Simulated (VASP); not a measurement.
# MoSeS in VASP: settings compared, part 2 of 2

VASP 6.6.1.

## (4) Single point, LDA

This run uses another cell than the first one.

INCAR

```
SYSTEM = MoSeS
PREC = Accurate
ENCUT = 400
EDIFF = 1E-6
ISMEAR = 0
SIGMA = 0.02
LREAL = .False.
LASPH = .True.
NELM = 120
ALGO = Normal
ISIF = 2
LWAVE = .False.
LCHARG = .False.
LDIPOL = .True.
IDIPOL = 3
DIPOL = 0.5 0.5 0.501
GGA = CA
NBANDS = 20
GGA_COMPAT = .False.
NELMDL = -8
```

KPOINTS

```
Automatic mesh
0
Gamma
  12 12 1
  0 0 0
```

POSCAR

```
MoSeS
1.0
    3.2512066410      0.0000000000      0.0000000000
   -1.6256033200      2.8156275440      0.0000000000
    0.0000000000      0.0000000000     26.4636487430
Mo S Se
1 1 1
Direct
    0.0000000000      0.0000000000      0.5033198861
    0.3333333333      0.6666666667      0.5610615793
    0.3333333333      0.6666666667      0.4389384207
```

Potentials or basis: VASP PAW LDA potentials, release 64 (Mo_sv, S, Se).

Launch:

```sh
$ cat potpaw_LDA.64/Mo_sv/POTCAR potpaw_LDA.64/S/POTCAR potpaw_LDA.64/Se/POTCAR > POTCAR
$ mpirun -np 1 vasp_std > vasp.out
```

Run time: 1.9 min. Hardware: 1 thread of Intel Xeon (Emerald Rapids), shared host; peak memory 0.27 GiB.

The run converged. Its results:

- Free energy: -23.3543 eV
- Largest force: 0.588 eV/Å
- Band gap on the k mesh: 1.55 eV (least direct gap 1.57 eV)

Forces in eV/Å, atoms in the order of the input:
```
Mo   0.000  0.000  0.007
S    0.000  0.000 -0.588
Se   0.000  0.000  0.581
```

Levels at points of the mesh, in eV from the valence-band top:
```csv
k point,band 9,band 10,band 11,band 12,band 13,band 14,band 15,band 16,band 17,band 18
"(0.00, 0.00, 0.00)",-2.44,-1.88,-1.19,-1.19,0.00,2.81,2.81,3.13,3.13,4.93
"(0.50, 0.00, 0.00)",-3.84,-2.95,-1.83,-0.73,-0.60,2.07,2.49,3.64,4.18,5.75
```

## (5) Single point, LDA

This run uses another cell than the first one.

INCAR

```
SYSTEM = MoSeS
ALGO     = Normal         ! electronic algorithm
DIPOL    = 0.5 0.5 0.438
EDIFF    = 1E-6           ! SCF threshold, eV
ENCUT    = 400            ! plane-wave cutoff, eV
GGA_COMPAT= .False.      
IDIPOL   = 3            
ISIF     = 2              ! what is computed and relaxed
ISMEAR   = 0              ! smearing method
LASPH    = .True.         ! aspherical terms in the spheres
LCHARG   = .False.        ! write CHGCAR
LDIPOL   = .True.       
LREAL    = .False.        ! projectors in reciprocal space
LWAVE    = .False.        ! write WAVECAR
NBANDS   = 20             ! bands
NELM     = 120            ! most SCF steps
NELMDL   = -8           
PREC     = Accurate       ! precision mode
SIGMA    = 0.02           ! smearing width, eV
```

KPOINTS

```
k-points
0
Gamma
  12 12 1
  0 0 0
```

POSCAR

```
MoSeS
1.0
    3.1814038323     -0.0000000003      0.0000000000
   -1.5907019159      2.7551765386      0.0000000000
    0.0000000000      0.0000000000     30.2636487452
Mo S Se
1 1 1
Direct
    0.0000000000      0.0000000000      0.4400716081
    0.3333333333      0.6666666667      0.4902558153
    0.3333333333      0.6666666667      0.3842308359
```

Launch:

```sh
$ cat potpaw_LDA.64/Mo_sv/POTCAR potpaw_LDA.64/S/POTCAR potpaw_LDA.64/Se/POTCAR > POTCAR
$ mpirun -np 1 vasp_std > vasp.out
```

Wall time 2.4 min (1 thread of Intel Xeon 8481C, shared host); peak memory 0.29 GiB.

The run converged. Its results:

```yaml
Free_energy: -23.4122 eV
Largest_force: 0.082 eV/Å
Band_gap_on_the_k_mesh: 1.76 eV
```

Forces on the atoms (eV/Å):
```
Mo   0.000  0.000  0.063
S    0.000  0.000  0.020
Se   0.000  0.000 -0.082
```

Levels at points of the mesh, in eV from the valence-band top:
```csv
k point,band 9,band 10,band 11,band 12,band 13,band 14,band 15,band 16,band 17,band 18
"(0.00, 0.00, 0.00)",-2.48,-2.02,-1.15,-1.15,-0.10,3.03,3.03,3.41,3.41,4.97
"(0.50, 0.00, 0.00)",-4.01,-3.03,-1.92,-0.62,-0.61,2.31,2.71,3.84,4.46,5.93
```

## (6) Single point, PBE

This run uses another cell than the first one.

INCAR

```
  PREC = Accurate
  ENCUT = 400
  EDIFF = 1E-6
  ISMEAR = 0
  SIGMA = 0.05
  LREAL = False
  LASPH = True
  NELM = 120
  ALGO = Normal
  ISIF = 2
  LWAVE = False
  LCHARG = False
  LDIPOL = True
  IDIPOL = 3
  DIPOL = 0.5 0.5 0.500
  GGA = PE
  NBANDS = 20
  GGA_COMPAT = False
  NELMDL = -8
```

KPOINTS

```
regular mesh
0
Gamma
  12 12 1
```

POSCAR

```
MoSeS
1.0
    3.4394182400      0.0000000000      0.0000000000
   -1.7197091200      2.9786235700      0.0000000000
    0.0000000000      0.0000000000     26.4580016000
Mo S Se
1 1 1
Direct
    0.0000000000      0.0000000000      0.5000000000
    0.3333333333      0.6666666667      0.5610212526
    0.3333333333      0.6666666667      0.4389787474
```

Potentials or basis: VASP PAW PBE potentials, release 64 (Mo_sv, S, Se).

Launch:

```sh
$ cat potpaw_PBE.64/Mo_sv/POTCAR potpaw_PBE.64/S/POTCAR potpaw_PBE.64/Se/POTCAR > POTCAR
$ mpirun -np 1 vasp_std > vasp.out
```

OUTCAR:

```text
PREC = Accurate
   ENCUT = 400
   EDIFF = 1E-6
   ISMEAR = 0
   LREAL = False
   LASPH = True
   NELM = 120
   ISIF = 2
   GGA = PE
   NELMDL = -8

 ion  position               nearest neighbor table
   1  0.000  0.000  0.500-   2 2.56   3 2.56   2 2.56   3 2.56   2 2.56   3 2.56
   2  0.333  0.667  0.561-   1 2.56   1 2.56   1 2.56
   3  0.333  0.667  0.439-   1 2.56   1 2.56   1 2.56

  LATTYP: Found a hexagonal cell.
 ALAT       =     3.4394182400
 C/A-ratio  =     7.6925804755

  Lattice vectors:

 A1 = (   3.4394182400,   0.0000000000,   0.0000000000)
 A2 = (  -1.7197091200,   2.9786235700,   0.0000000000)
 A3 = (   0.0000000000,   0.0000000000,  26.4580016000)

[... 626 lines left out ...]
  -------------------------------------------------------------------------------------
  Total       -5.0533586     -5.0533586     -2.6493958      0.0000000     -0.0000000      0.0000000
  in kB      -29.8698506    -29.8698506    -15.6602892      0.0000000     -0.0000000      0.0000000
  external PRESSURE =     -25.1333301 kB  Pullay stress =       0.0000000 kB

 VOLUME and BASIS-vectors are now :
 -----------------------------------------------------------------------------
  energy-cutoff  :      400.00
  volume of cell :      271.06
      direct lattice vectors                 reciprocal lattice vectors
     3.439418240  0.000000000  0.000000000     0.290746844  0.167862769  0.000000000
    -1.719709120  2.978623570  0.000000000     0.000000000  0.335725538  0.000000000
     0.000000000  0.000000000 26.458001600     0.000000000  0.000000000  0.037795749

 POSITION                                       TOTAL-FORCE (eV/Angst)
 -----------------------------------------------------------------------------------
      0.00000      0.00000     13.22900         0.000000      0.000000      1.909885
     -0.00000      1.98575     14.84350        -0.000000      0.000000     -1.739385
     -0.00000      1.98575     11.61450        -0.000000     -0.000000     -0.170501
 -----------------------------------------------------------------------------------
    total drift:                                0.000000     -0.000000     -0.000006

  FREE ENERGIE OF THE ION-ELECTRON SYSTEM (eV)
  ---------------------------------------------------
  free  energy   TOTEN  =       -20.5063450145 eV

  energy  without entropy=      -20.5063450145  energy(sigma->0) =      -20.50634501

 vacuum level on the upper side and lower side of the slab         2.862         2.262
```

Wall time 92 s (1 thread of Intel Xeon 8481C, shared host); peak memory 0.34 GiB.

What came out:

```
Free energy            : -20.5063 eV
Largest force          : 1.910 eV/Å
Band gap on the k mesh : 0.88 eV (least direct gap 1.14 eV)
```

Forces on the atoms (eV/Å):
```
Mo   0.000  0.000  1.910
S    0.000  0.000 -1.739
Se   0.000  0.000 -0.171
```

## (7) Overview

| level | potentials or basis | cell | smearing | gap on the mesh (eV) | largest force (eV/Å) |
| --- | --- | --- | --- | --- | --- |
| PBE | VASP PAW PBE potentials, release 64 (Mo_sv, S, Se) | a = 3.284, b = 3.284, c = 30.264 Å, angles 90.0, 90.0, 120.0°, 3 atoms, atomic positions A | gaussian 0.02 eV | 1.35 | 0.04 |
| PBE+D3(BJ) | VASP PAW PBE potentials, release 64 (Mo_sv, S, Se) | a = 3.217, b = 3.217, c = 30.264 Å, angles 90.0, 90.0, 120.0°, 3 atoms, atomic positions B | gaussian 0.02 eV | 1.67 | 0.05 |
| LDA | VASP PAW LDA potentials, release 64 (Mo_sv, S, Se) | a = 3.251, b = 3.251, c = 26.464 Å, angles 90.0, 90.0, 120.0°, 3 atoms, atomic positions C | gaussian 0.02 eV | 1.55 | 0.59 |
| LDA | VASP PAW LDA potentials, release 64 (Mo_sv, S, Se) | a = 3.181, b = 3.181, c = 30.264 Å, angles 90.0, 90.0, 120.0°, 3 atoms, atomic positions D | gaussian 0.02 eV | 1.76 | 0.08 |
| PBE | VASP PAW PBE potentials, release 64 (Mo_sv, S, Se) | a = 3.439, b = 3.439, c = 26.458 Å, angles 90.0, 90.0, 120.0°, 3 atoms, atomic positions E | gaussian 0.05 eV | 0.88 | 1.91 |

Alike in all rows: task single point; no spin polarisation; k mesh 12 × 12 × 1; cutoff (eV) 400.

Total energies depend on the potentials used, so only differences within one code and one set of settings carry meaning.
